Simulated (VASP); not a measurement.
# Si3N4 (P6_3/m) in VASP: further runs

The runs below take Si3N4 through single point, with PBE.

Everything below comes from runs of VASP 6.6.1. Logs are shortened: lines on timing, memory, paths and dates and some standing lists are left out, and cuts for length are marked.

## Step 1: The cell of the first run

The structure is hexagonal, space group P6_3/m (No. 176). The conventional cell has a = 7.663 Å, b = 7.663 Å, c = 2.926 Å, α = 90.00°, β = 90.00°, γ = 120.00°. Si (site symmetry m) has 4 N at 1.74 to 1.75 Å within 2.3 Å. N (site symmetry -6) has 3 Si at 1.74 Å within 2.3 Å. N (site symmetry m) has 3 Si at 1.75 Å within 2.3 Å.

## Step 2: Single point, PBE

The input, INCAR:

```
  ALGO = Normal
  EDIFF = 1E-6
  ENCUT = 600
  GGA = PE
  GGA_COMPAT = False
  ISIF = 2
  ISMEAR = 0
  LASPH = True
  LCHARG = False
  LREAL = Auto
  LWAVE = False
  NBANDS = 123
  NELM = 120
  PREC = Accurate
  SIGMA = 0.01
```

The input, KPOINTS:

```
k-points
0
Gamma
  1 1 4
```

The input, POSCAR:

```
Si3N4
1.0
   11.4950825037      6.6366889779      0.0000000000
  -11.4950825037      6.6366889779      0.0000000000
    0.0000000000      0.0000000000      2.9261389975
Si N
18 24
Direct
    0.0186959367      0.8062925367      0.7500000000
    0.3520292700      0.4729592033      0.7500000000
    0.6853626033      0.1396258700      0.7500000000
    0.2124034000      0.0186959367      0.2500000000
    0.5457367333      0.6853626033      0.2500000000
    0.8790700667      0.3520292700      0.2500000000
    0.1396258700      0.4542632667      0.2500000000
    0.4729592033      0.1209299333      0.2500000000
    0.8062925367      0.7875966000      0.2500000000
    0.1937074633      0.2124034000      0.7500000000
    0.5270407967      0.8790700667      0.7500000000
    0.8603741300      0.5457367333      0.7500000000
    0.1209299333      0.6479707300      0.7500000000
    0.4542632667      0.3146373967      0.7500000000
    0.7875966000      0.9813040633      0.7500000000
    0.3146373967      0.8603741300      0.2500000000
    0.6479707300      0.5270407967      0.2500000000
    0.9813040633      0.1937074633      0.2500000000
    0.0000000000      0.6666666667      0.7500000000
    0.3333333333      0.3333333333      0.7500000000
    0.6666666667      0.0000000000      0.7500000000
    0.0000000000      0.3333333333      0.2500000000
    0.3333333333      0.0000000000      0.2500000000
    0.6666666667      0.6666666667      0.2500000000
    0.2130568067      0.4569382300      0.7500000000
    0.5463901400      0.1236048967      0.7500000000
    0.8797234733      0.7902715633      0.7500000000
    0.0894519100      0.8797234733      0.2500000000
    0.4227852433      0.5463901400      0.2500000000
    0.7561185767      0.2130568067      0.2500000000
    0.1236048967      0.5772147567      0.2500000000
    0.4569382300      0.2438814233      0.2500000000
    0.7902715633      0.9105480900      0.2500000000
    0.2097284367      0.0894519100      0.7500000000
    0.5430617700      0.7561185767      0.7500000000
    0.8763951033      0.4227852433      0.7500000000
    0.1202765267      0.2097284367      0.2500000000
    0.4536098600      0.8763951033      0.2500000000
    0.7869431933      0.5430617700      0.2500000000
    0.2438814233      0.7869431933      0.7500000000
    0.5772147567      0.4536098600      0.7500000000
    0.9105480900      0.1202765267      0.7500000000
```

Potentials or basis: VASP PAW PBE potentials, release 64 (Si, N).

Started as:

```bash
$ cat potpaw_PBE.64/Si/POTCAR potpaw_PBE.64/N/POTCAR > POTCAR
$ mpirun -np 1 vasp_std > vasp.out
```

OUTCAR:

```text
EDIFF = 1E-6
   ENCUT = 600
   GGA = PE
   ISIF = 2
   ISMEAR = 0
   LASPH = True
   LREAL = Auto
   NELM = 120
   PREC = Accurate

 ion  position               nearest neighbor table
   1  0.019  0.806  0.750-  19 1.74  27 1.75  28 1.75  28 1.75  13 3.02  12 3.02   9 3.07   9 3.07
                             4 3.07   4 3.07
   2  0.352  0.473  0.750-  20 1.74  25 1.75  29 1.75  29 1.75  14 3.02  10 3.02   5 3.07   5 3.07
                             7 3.07   7 3.07
   3  0.685  0.140  0.750-  21 1.74  26 1.75  30 1.75  30 1.75  11 3.02  15 3.02   8 3.07   8 3.07
                             6 3.07   6 3.07
   4  0.212  0.019  0.250-  23 1.74  28 1.75  34 1.75  34 1.75   8 3.02  16 3.02  10 3.07  10 3.07
                             1 3.07   1 3.07
   5  0.546  0.685  0.250-  24 1.74  29 1.75  35 1.75  35 1.75  17 3.02   9 3.02   2 3.07   2 3.07
                            11 3.07  11 3.07
   6  0.879  0.352  0.250-  22 1.74  30 1.75  36 1.75  36 1.75   7 3.02  18 3.02  12 3.07  12 3.07
                             3 3.07   3 3.07
   7  0.140  0.454  0.250-  22 1.74  31 1.75  25 1.75  25 1.75   6 3.02  18 3.02  13 3.07  13 3.07
                             2 3.07   2 3.07
   8  0.473  0.121  0.250-  23 1.74  32 1.75  26 1.75  26 1.75  16 3.02   4 3.02   3 3.07   3 3.07
                            14 3.07  14 3.07
   9  0.806  0.788  0.250-  24 1.74  33 1.75  27 1.75  27 1.75  17 3.02   5 3.02  15 3.07  15 3.07
[... 50 lines left out ...]
 A1 = (  11.4950825037,   6.6366889779,   0.0000000000)
 A2 = ( -11.4950825037,   6.6366889779,   0.0000000000)
 A3 = (   0.0000000000,   0.0000000000,   2.9261389975)

Analysis of symmetry for initial positions (statically):
=====================================================================
 Subroutine PRICEL returns following result:

  LATTYP: Found a hexagonal cell.
 ALAT       =     7.6633883374
 C/A-ratio  =     0.3818335792

  Lattice vectors:

 A1 = (  -3.8316941687,  -6.6366889792,   0.0000000000)
 A2 = (   7.6633883362,   0.0000000007,   0.0000000000)
 A3 = (   0.0000000000,   0.0000000000,   2.9261389975)

   3 primitive cells build up your supercell.

 Routine SETGRP: Setting up the symmetry group for a
 hexagonal supercell.

 Subroutine GETGRP returns: Found 12 space group operations
 (whereof  6 operations were pure point group operations)
 out of a pool of 24 trial point group operations.

The static configuration has the point symmetry S_6 .
 The point group associated with its full space group is C_6h.

Analysis of symmetry for dynamics (positions and initial velocities):
=====================================================================
 Subroutine PRICEL returns following result:

  LATTYP: Found a hexagonal cell.
 ALAT       =     7.6633883374
 C/A-ratio  =     0.3818335792

  Lattice vectors:

 A1 = (  -3.8316941687,  -6.6366889792,   0.0000000000)
 A2 = (   7.6633883362,   0.0000000007,   0.0000000000)
 A3 = (   0.0000000000,   0.0000000000,   2.9261389975)

   3 primitive cells build up your supercell.

 Routine SETGRP: Setting up the symmetry group for a
 hexagonal supercell.

 Subroutine GETGRP returns: Found 12 space group operations
 (whereof  6 operations were pure point group operations)
 out of a pool of 24 trial point group operations.

The dynamic configuration has the point symmetry S_6 .
 The point group associated with its full space group is C_6h.

 Subroutine INISYM returns: Found 12 space group operations
 (whereof  6 operations are pure point group operations),
 and found     3 'primitive' translations

----------------------------------------------------------------------------------------

                                     Primitive cell

  volume of cell :     148.8220

  direct lattice vectors                    reciprocal lattice vectors
    -3.831694169 -6.636688979  0.000000000     0.000000000 -0.150677545  0.000000000
     7.663388336  0.000000001  0.000000000     0.130490581 -0.075338772  0.000000000
     0.000000000  0.000000000  2.926138997     0.000000000  0.000000000  0.341747265

  length of vectors
     7.663388337  7.663388336  2.926138997     0.150677545  0.150677545  0.341747265

  position of ions in fractional coordinates (direct lattice)
     0.175011527  0.406110863  0.750000000
     0.768900663  0.175011527  0.250000000
     0.406110864  0.231099337  0.250000000
     0.593889137  0.768900663  0.750000000
     0.231099337  0.824988473  0.750000000
     0.824988473  0.593889137  0.250000000
     0.333333333  0.666666667  0.750000000
     0.666666667  0.333333333  0.250000000
     0.330004964  0.299180347  0.750000000
     0.030824617  0.330004963  0.250000000
     0.299180347  0.969175383  0.250000000
     0.700819653  0.030824617  0.750000000
     0.669995037  0.700819653  0.250000000
     0.969175383  0.669995037  0.750000000

  ion indices of the primitive-cell ions
   primitive index   ion index
                 1           1
                 2           4
                 3           9
                 4          12
                 5          13
                 6          16
                 7          19
                 8          23
                 9          27
                10          28
                11          33
                12          34
                13          39
                14          40

----------------------------------------------------------------------------------------

 KPOINTS: k-points

Automatic generation of k-mesh.
 Grid dimensions read from file:
 generate k-points for:    1    1    4

 Generating k-lattice:

  Cartesian coordinates                     Fractional coordinates (reciprocal lattice)
     0.043496860  0.075338772  0.000000000     1.000000000  0.000000000  0.000000000
    -0.043496860  0.075338772  0.000000000     0.000000000  1.000000000  0.000000000
     0.000000000  0.000000000  0.085436816     0.000000000  0.000000000  0.250000000

  Length of vectors
     0.086993721  0.086993721  0.085436816

  Shift w.r.t. Gamma in fractional coordinates (k-lattice)
     0.000000000  0.000000000  0.000000000

 Subroutine IBZKPT returns following result:
 ===========================================

 Found      3 irreducible k-points:

 Following reciprocal coordinates:
            Coordinates               Weight
  0.000000  0.000000  0.000000      1.000000
  0.000000  0.000000  0.250000      2.000000
  0.000000  0.000000  0.500000      1.000000
   k-points           NKPTS =      3   k-points in BZ     NKDIM =      3   number of bands    NBANDS=    123
   number of dos      NEDOS =    301   number of ions     NIONS =     42
   total plane-waves  NPLWV = 279936
   dimension x,y,z NGX =   108 NGY =  108 NGZ =   24
   dimension x,y,z NGXF=   216 NGYF=  216 NGZF=   48
   ions per type =              18  24
   NGX,Y,Z   is equivalent  to a cutoff of  13.53, 13.53, 13.64 a.u.
   NGXF,Y,Z  is equivalent  to a cutoff of  27.05, 27.05, 27.27 a.u.
 SYSTEM =  unknown system
   PREC   = accura    normal or accurate (medium, high low for compatibility)
   ISTART =      0    job   : 0-new  1-cont  2-samecut
   ICHARG =      2    charge: 1-file 2-atom 10-const
   ISPIN  =      1    spin polarized calculation?
   LNONCOLLINEAR =      F non collinear calculations
   LSORBIT =      F    spin-orbit coupling
   LASPH  =      T    aspherical Exc in radial PAW
   ENCUT  =  600.0 eV  44.10 Ry    6.64 a.u.  26.51 26.51  5.84*2*pi/ulx,y,z
   NELM   =    120;   NELMIN=  2; NELMDL= -5     # of ELM steps
   EDIFF  = 0.1E-05   stopping-criterion for ELM
   LREAL  =      T    real-space projection
   EDIFFG = 0.1E-04   stopping-criterion for IOM
   NSW    =      0    number of steps for IOM
   IBRION =     -1    ionic relax: 0-MD 1-quasi-New 2-CG
   NFREE  =      0    steps in history (QN), initial steepest desc. (CG)
   ISIF   =      2    stress and relaxation
   ISYM   =      2    0-nonsym 1-usesym 2-fastsym
   POTIM  = 0.5000    time-step for ionic-motion
   TEBEG  =    0.0;   TEEND  =   0.0 temperature during run
   PSTRESS=    0.0 pullay stress
   NELECT =     192.0000    total number of electrons
   NUPDOWN=      -1.0000    fix difference up-down
   EMIN   =  10.00;   EMAX   =-10.00  energy-range for DOS
   EFERMI =   0.00;   METHOD = LEGACY
   ISMEAR =     0;   SIGMA  =   0.01  broadening in eV -4-tet -1-fermi 0-gaus
   EFERMI_NEDOS =   21; number of points for ismear=-14 and -15
   IALGO  =     38    algorithm
   IMIX   =      4    mixing-type and parameters
     AMIX     =   0.40;   BMIX     =  1.00
     AMIX_MAG =   1.60;   BMIX_MAG =  1.00
  volume/ion in A,a.u.               =      10.63        71.74
  Fermi-wavevector in a.u.,A,eV,Ry     =   1.235698  2.335131 20.775416  1.526950
  Thomas-Fermi vector in A             =   2.370337
   LORBIT       =      0    0 simple, 1 ext, 2 COOP (PROOUT), +10 PAW based schemes
   GGA     = PE    functional components
   LHFCALC =     F    Hartree Fock is set to
   AEXX    =    0.0000 exact exchange contribution
   IVDW    =     0    specifies the selected vdW correction
   LEPSILON=     F    determine dielectric tensor
   LRPA    =     F    only Hartree local field effects (RPA)
 non-spin polarized calculation
 Gauss-broadening in eV      SIGMA  =   0.01
  energy-cutoff  :      600.00
  volume of cell :      446.47
 maximum number of plane-waves:     14946
 NGX is ok and might be reduce to   108

 number of electron     191.9999988 magnetization

 Free energy of the ion-electron system (eV)
  ---------------------------------------------------
  ext. energy  EPLUGINS =         0.00000000
  ---------------------------------------------------
  free energy    TOTEN  =      -343.52236810 eV

  energy without entropy =     -343.52236810  energy(sigma->0) =     -343.52236810

 E-fermi :   6.5725     XC(G=0): -10.7080

 val. band max:        6.4810293815   @ k =   0.0000   0.0000   0.2500
 cond. band min:      10.7906188979   @ k =   0.0000   0.0000   0.0000
 fundamental gap:      4.3095895164
 Fermi energy:         6.5725101266

 k-point     1 :       0.0000    0.0000    0.0000
  band No.  band energies     occupation
      1     -11.5242      2.00000
      2     -10.8951      2.00000
      3     -10.8951      2.00000
      4     -10.8951      2.00000
      5     -10.8951      2.00000
      6     -10.7190      2.00000
[... 322 lines left out ...]
    107      12.3202      0.00000
    108      12.3202      0.00000
 [bands above 108 left out]

------------------------ aborting loop because EDIFF is reached ----------------------------------------

  FORCE on cell =-STRESS in cart. coord.  units (eV):
  Direction    XX          YY          ZZ          XY          YZ          ZX
  --------------------------------------------------------------------------------------
  -------------------------------------------------------------------------------------
  Total       -1.3382070     -1.3382070     -0.3515162     -0.0000001      0.0000000     -0.0000000
  in kB       -4.8022569     -4.8022569     -1.2614425     -0.0000005      0.0000000     -0.0000000
  external PRESSURE =      -3.6219854 kB  Pullay stress =       0.0000000 kB

 VOLUME and BASIS-vectors are now :
 -----------------------------------------------------------------------------
  energy-cutoff  :      600.00
  volume of cell :      446.47
      direct lattice vectors                 reciprocal lattice vectors
    11.495082504  6.636688978  0.000000000     0.043496860  0.075338772  0.000000000
   -11.495082504  6.636688978  0.000000000    -0.043496860  0.075338772  0.000000000
     0.000000000  0.000000000  2.926138997     0.000000000  0.000000000  0.341747265

 POSITION                                       TOTAL-FORCE (eV/Angst)
 -----------------------------------------------------------------------------------
     -9.05349      5.47519      2.19460        -0.002203      0.014681      0.000000
     -1.39010      5.47519      2.19460        -0.002203      0.014681     -0.000000
      6.27329      5.47519      2.19460        -0.002203      0.014681      0.000000
      2.22668      1.53373      0.73153        -0.013815      0.005433      0.000000
     -1.60501      8.17042      0.73153        -0.013815      0.005433     -0.000000
      6.05838      8.17042      0.73153        -0.013815      0.005433      0.000000
[... 34 lines left out ...]
      1.42085      6.84126      2.19460         0.004614      0.017238     -0.000000
      9.08424      6.84126      2.19460         0.004614      0.017238      0.000000
 -----------------------------------------------------------------------------------
    total drift:                                0.000000     -0.000000     -0.000000

  FREE ENERGIE OF THE ION-ELECTRON SYSTEM (eV)
  ---------------------------------------------------
  free  energy   TOTEN  =      -343.5223681049 eV

  energy  without entropy=     -343.5223681049  energy(sigma->0) =     -343.52236810
```

Run time: 7.7 min. Hardware: 1 thread of Oxide Virtual Turin-like, shared host; peak memory 0.59 GiB.

Results:

| Item | Value |
| --- | --- |
| Free energy | -343.5224 eV |
| Pressure | -0.4 GPa |
| Largest force | 0.018 eV/Å |
| Band gap on the k mesh | 4.31 eV |

Forces in eV/Å, atoms in the order of the input:
```
Si  -0.002  0.015  0.000
Si  -0.002  0.015  0.000
Si  -0.002  0.015  0.000
Si  -0.014  0.005  0.000
Si  -0.014  0.005  0.000
Si  -0.014  0.005  0.000
Si   0.012  0.009  0.000
Si   0.012  0.009  0.000
Si   0.012  0.009  0.000
Si  -0.012 -0.009  0.000
Si  -0.012 -0.009  0.000
Si  -0.012 -0.009  0.000
Si   0.014 -0.005  0.000
Si   0.014 -0.005  0.000
Si   0.014 -0.005  0.000
Si   0.002 -0.015  0.000
Si   0.002 -0.015  0.000
Si   0.002 -0.015  0.000
N    0.000  0.000  0.000
N    0.000  0.000  0.000
N    0.000  0.000  0.000
N    0.000  0.000  0.000
N    0.000  0.000  0.000
N    0.000  0.000  0.000
N   -0.017 -0.005  0.000
N   -0.017 -0.005  0.000
N   -0.017 -0.005  0.000
N   -0.005 -0.017  0.000
N   -0.005 -0.017  0.000
N   -0.005 -0.017  0.000
N   -0.013  0.013  0.000
N   -0.013  0.013  0.000
N   -0.013  0.013  0.000
N    0.013 -0.013  0.000
N    0.013 -0.013  0.000
N    0.013 -0.013  0.000
N    0.017  0.005  0.000
N    0.017  0.005  0.000
N    0.017  0.005  0.000
N    0.005  0.017  0.000
N    0.005  0.017  0.000
N    0.005  0.017  0.000
```

Caveat: the k points lie up to 0.55 Å⁻¹ apart. A k mesh can miss the band edges.

(Continued in part 2 of 2.)
